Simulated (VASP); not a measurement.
# C (Im-3m) in VASP: single point with PBE

Aim: the single point of C with PBE.

All numbers are computed with VASP 6.6.1; they aren't measurements. Logs are shortened: lines on timing, memory, paths and dates and some standing lists are left out, and cuts for length are marked.

## Step 1: The cell of the first run

The structure is cubic, space group Im-3m (No. 229). Conventional cell: a = 2.415 Å, b = 2.415 Å, c = 2.415 Å, α = 90.00°, β = 90.00°, γ = 90.00°. C (site symmetry m-3m) has 14 C at 2.09 to 2.41 Å within 2.8 Å.

## Step 2: Single point, PBE (volume scaled by 1.06)

The input, INCAR:

```
  PREC = Accurate
  ENCUT = 520
  EDIFF = 1E-7
  ISMEAR = -1
  SIGMA = 0.03
  LREAL = False
  LASPH = True
  NELM = 80
  ALGO = Normal
  ISIF = 2
  LWAVE = False
  LCHARG = True
  GGA = PE
  LELF = True
  LVHAR = True
  NBANDS = 8
```

The input, KPOINTS:

```
Automatic mesh
0
Gamma
  16 16 16
```

The input, POSCAR:

```
C
1.0
   -1.2073085558      1.2073085558      1.2073085558
    1.2073085558     -1.2073085558      1.2073085558
    1.2073085558      1.2073085558     -1.2073085558
C
1
Direct
    0.0000000000      0.0000000000      0.0000000000
```

Potentials or basis: VASP PAW PBE potentials, release 64 (C).

Started as:

```bash
> cat potpaw_PBE.64/C/POTCAR > POTCAR
> mpirun -np 1 vasp_std > vasp.out
```

OUTCAR:

```text
PREC = Accurate
   ENCUT = 520
   EDIFF = 1E-7
   ISMEAR = -1
   LREAL = False
   LASPH = True
   NELM = 80
   ISIF = 2
   GGA = PE

 ion  position               nearest neighbor table
   1  0.000  0.000  0.000-

  LATTYP: Found a body centered cubic cell.
 ALAT       =     2.4146171116

  Lattice vectors:

 A1 = (  -1.2073085558,   1.2073085558,   1.2073085558)
 A2 = (   1.2073085558,  -1.2073085558,   1.2073085558)
 A3 = (   1.2073085558,   1.2073085558,  -1.2073085558)

Analysis of symmetry for initial positions (statically):
=====================================================================
 Subroutine PRICEL returns:
 Original cell was already a primitive cell.

 Routine SETGRP: Setting up the symmetry group for a
 body centered cubic supercell.

 Subroutine GETGRP returns: Found 48 space group operations
 (whereof 48 operations were pure point group operations)
 out of a pool of 48 trial point group operations.

The static configuration has the point symmetry O_h .

Analysis of symmetry for dynamics (positions and initial velocities):
=====================================================================
 Subroutine PRICEL returns:
 Original cell was already a primitive cell.

 Routine SETGRP: Setting up the symmetry group for a
 body centered cubic supercell.

 Subroutine GETGRP returns: Found 48 space group operations
 (whereof 48 operations were pure point group operations)
 out of a pool of 48 trial point group operations.

The dynamic configuration has the point symmetry O_h .

 Subroutine INISYM returns: Found 48 space group operations
 (whereof 48 operations are pure point group operations),
 and found     1 'primitive' translations

----------------------------------------------------------------------------------------

                                     Primitive cell

  volume of cell :       7.0391

  direct lattice vectors                    reciprocal lattice vectors
    -1.207308556  1.207308556  1.207308556     0.000000000  0.414144336  0.414144336
     1.207308556 -1.207308556  1.207308556     0.414144336  0.000000000  0.414144336
     1.207308556  1.207308556 -1.207308556     0.414144336  0.414144336  0.000000000

  length of vectors
     2.091119759  2.091119759  2.091119759     0.585688537  0.585688537  0.585688537

  position of ions in fractional coordinates (direct lattice)
     0.000000000  0.000000000  0.000000000

  ion indices of the primitive-cell ions
   primitive index   ion index
                 1           1

----------------------------------------------------------------------------------------

 KPOINTS: Automatic mesh

Automatic generation of k-mesh.
 Grid dimensions read from file:
 generate k-points for:   16   16   16

 Generating k-lattice:

  Cartesian coordinates                     Fractional coordinates (reciprocal lattice)
     0.000000000  0.025884021  0.025884021     0.062500000  0.000000000  0.000000000
     0.025884021  0.000000000  0.025884021     0.000000000  0.062500000  0.000000000
     0.025884021  0.025884021  0.000000000     0.000000000  0.000000000  0.062500000

  Length of vectors
     0.036605534  0.036605534  0.036605534

  Shift w.r.t. Gamma in fractional coordinates (k-lattice)
     0.000000000  0.000000000  0.000000000

 Subroutine IBZKPT returns following result:
 ===========================================

 Found    145 irreducible k-points:

 Following reciprocal coordinates:
            Coordinates               Weight
  0.000000  0.000000  0.000000      1.000000
  0.062500  0.000000  0.000000     12.000000
  0.125000  0.000000  0.000000     12.000000
  0.187500  0.000000  0.000000     12.000000
  0.250000  0.000000  0.000000     12.000000
  0.312500  0.000000  0.000000     12.000000
[... 16 lines left out ...]
  0.187500  0.187500  0.000000     24.000000
  0.250000  0.187500  0.000000     48.000000
 [... further k-points ...]
   k-points           NKPTS =    145   k-points in BZ     NKDIM =    145   number of bands    NBANDS=      8
   number of dos      NEDOS =    301   number of ions     NIONS =      1
   total plane-waves  NPLWV =   4096
   dimension x,y,z NGX =    16 NGY =   16 NGZ =   16
   dimension x,y,z NGXF=    32 NGYF=   32 NGZF=   32
   ions per type =               1
   NGX,Y,Z   is equivalent  to a cutoff of  12.72, 12.72, 12.72 a.u.
   NGXF,Y,Z  is equivalent  to a cutoff of  25.44, 25.44, 25.44 a.u.
 SYSTEM =  unknown system
   PREC   = accura    normal or accurate (medium, high low for compatibility)
   ISTART =      0    job   : 0-new  1-cont  2-samecut
   ICHARG =      2    charge: 1-file 2-atom 10-const
   ISPIN  =      1    spin polarized calculation?
   LNONCOLLINEAR =      F non collinear calculations
   LSORBIT =      F    spin-orbit coupling
   LASPH  =      T    aspherical Exc in radial PAW
   ENCUT  =  520.0 eV  38.22 Ry    6.18 a.u.   3.89  3.89  3.89*2*pi/ulx,y,z
   NELM   =     80;   NELMIN=  2; NELMDL= -5     # of ELM steps
   EDIFF  = 0.1E-06   stopping-criterion for ELM
   LREAL  =      F    real-space projection
   EDIFFG = 0.1E-05   stopping-criterion for IOM
   NSW    =      0    number of steps for IOM
   IBRION =     -1    ionic relax: 0-MD 1-quasi-New 2-CG
   NFREE  =      0    steps in history (QN), initial steepest desc. (CG)
   ISIF   =      2    stress and relaxation
   ISYM   =      2    0-nonsym 1-usesym 2-fastsym
   POTIM  = 0.5000    time-step for ionic-motion
   TEBEG  =    0.0;   TEEND  =   0.0 temperature during run
   PSTRESS=    0.0 pullay stress
   NELECT =       4.0000    total number of electrons
   NUPDOWN=      -1.0000    fix difference up-down
   EMIN   =  10.00;   EMAX   =-10.00  energy-range for DOS
   EFERMI =   0.00;   METHOD = LEGACY
   ISMEAR =    -1;   SIGMA  =   0.03  broadening in eV -4-tet -1-fermi 0-gaus
   EFERMI_NEDOS =   21; number of points for ismear=-14 and -15
   IALGO  =     38    algorithm
   IMIX   =      4    mixing-type and parameters
     AMIX     =   0.40;   BMIX     =  1.00
     AMIX_MAG =   1.60;   BMIX_MAG =  1.00
  volume/ion in A,a.u.               =       7.04        47.50
  Fermi-wavevector in a.u.,A,eV,Ry     =   1.355990  2.562450 25.017161  1.838709
  Thomas-Fermi vector in A             =   2.483031
   LORBIT       =      0    0 simple, 1 ext, 2 COOP (PROOUT), +10 PAW based schemes
   GGA     = PE    functional components
   LHFCALC =     F    Hartree Fock is set to
   AEXX    =    0.0000 exact exchange contribution
   IVDW    =     0    specifies the selected vdW correction
   LEPSILON=     F    determine dielectric tensor
   LRPA    =     F    only Hartree local field effects (RPA)
 non-spin polarized calculation
  energy-cutoff  :      520.00
  volume of cell :        7.04
 maximum number of plane-waves:       202
   NGX =  7   NGY =  7   NGZ =  7

 number of electron       4.0000000 magnetization

 Free energy of the ion-electron system (eV)
  ---------------------------------------------------
  ext. energy  EPLUGINS =         0.00000000
  ---------------------------------------------------
  free energy    TOTEN  =        -4.85540856 eV

  energy without entropy =       -4.85338058  energy(sigma->0) =       -4.85439457

 E-fermi :   7.7924     XC(G=0): -12.8711

 val. band max:        7.7864753018   @ k =   0.5000   0.5000   0.5000
 cond. band min:       7.7955820413   @ k =  -0.3750   0.4375   0.2500
 fundamental gap:      0.0091067396
 Fermi energy:         7.7924472302

 k-point     1 :       0.0000    0.0000    0.0000
  band No.  band energies     occupation
      1     -11.1297      2.00000
      2      16.3882      0.00000
      3      16.3882      0.00000
      4      16.3882      0.00000
      5      40.2144      0.00000
      6      40.2144      0.00000
      7      40.2144      0.00000
      8      41.3607      0.00000

 k-point     2 :       0.0625    0.0000    0.0000
  band No.  band energies     occupation
      1     -10.9606      2.00000
      2      15.9779      0.00000
      3      16.1629      0.00000
      4      16.3440      0.00000
      5      38.9170      0.00000
      6      39.0523      0.00000
      7      40.7988      0.00000
      8      41.3961      0.00000

 k-point     3 :       0.1250    0.0000    0.0000
  band No.  band energies     occupation
      1     -10.4541      2.00000
      2      14.7661      0.00000
      3      15.5573      0.00000
      4      16.2123      0.00000
      5      35.9396      0.00000
      6      36.9807      0.00000
      7      41.4610      0.00000
      8      42.0858      0.00000

 k-point     4 :       0.1875    0.0000    0.0000
  band No.  band energies     occupation
      1      -9.6124      2.00000
      2      12.8426      0.00000
      3      14.7412      0.00000
      4      16.0102      0.00000
      5      33.3311      0.00000
      6      34.9855      0.00000
      7      41.4615      0.00000
      8      41.5099      0.00000

 k-point     5 :       0.2500    0.0000    0.0000
  band No.  band energies     occupation
      1      -8.4394      2.00000
      2      10.3855      0.00000
      3      13.8844      0.00000
      4      15.7653      0.00000
      5      31.4279      0.00000
      6      33.2848      0.00000
      7      41.4123      0.00000
      8      41.5580      0.00000
[... 177 lines left out ...]
 k-point    22 :       0.4375    0.1250    0.0000
  band No.  band energies     occupation
      1      -0.2935      2.00000
      2      -0.0352      2.00000
      3      10.3823      0.00000
      4      14.1486      0.00000
      5      29.8354      0.00000
      6      31.6657      0.00000
      7      40.1646      0.00000
      8      44.1998      0.00000

 k-point    23 :       0.1875    0.1875    0.0000
  band No.  band energies     occupation
      1      -6.6099      2.00000
      2       8.9318      0.00000
      3      10.8695      0.00000
      4      14.5804      0.00000
      5      31.5917      0.00000
      6      32.2446      0.00000
      7      40.4435      0.00000
      8      42.2451      0.00000

 k-point    24 :       0.2500    0.1875    0.0000
  band No.  band energies     occupation
      1      -4.9650      2.00000
      2       6.8498      2.00000
      3       9.4808      0.00000
      4      14.1909      0.00000
      5      31.3484      0.00000
      6      32.1125      0.00000
      7      39.8226      0.00000
      8      43.2609      0.00000

 [... further k-points ...]

------------------------ aborting loop because EDIFF is reached ----------------------------------------

  FORCE on cell =-STRESS in cart. coord.  units (eV):
  Direction    XX          YY          ZZ          XY          YZ          ZX
  --------------------------------------------------------------------------------------
  -------------------------------------------------------------------------------------
  Total       -0.3886668     -0.3886668     -0.3886668     -0.0000000     -0.0000000      0.0000000
  in kB      -88.4653615    -88.4653615    -88.4653615     -0.0000000     -0.0000000      0.0000000
  external PRESSURE =     -88.4653615 kB  Pullay stress =       0.0000000 kB

 VOLUME and BASIS-vectors are now :
 -----------------------------------------------------------------------------
  energy-cutoff  :      520.00
  volume of cell :        7.04
      direct lattice vectors                 reciprocal lattice vectors
    -1.207308556  1.207308556  1.207308556     0.000000000  0.414144336  0.414144336
     1.207308556 -1.207308556  1.207308556     0.414144336  0.000000000  0.414144336
     1.207308556  1.207308556 -1.207308556     0.414144336  0.414144336  0.000000000

 POSITION                                       TOTAL-FORCE (eV/Angst)
 -----------------------------------------------------------------------------------
      0.00000      0.00000      0.00000         0.000000      0.000000      0.000000
 -----------------------------------------------------------------------------------
    total drift:                               -0.000000      0.000000      0.000000

  FREE ENERGIE OF THE ION-ELECTRON SYSTEM (eV)
  ---------------------------------------------------
  free  energy   TOTEN  =        -4.8554085615 eV

  energy  without entropy=       -4.8533805838  energy(sigma->0) =       -4.85439457
```

It took 7.6 s on 1 thread of AMD EPYC 7R13, shared host; peak memory 0.08 GiB.

Results:

* Free energy: -4.8554 eV
* Pressure: -8.8 GPa
* Band gap on the k mesh: zero (band 2 reaches 16.39 eV, above the bottom of band 3 at 3.24 eV)
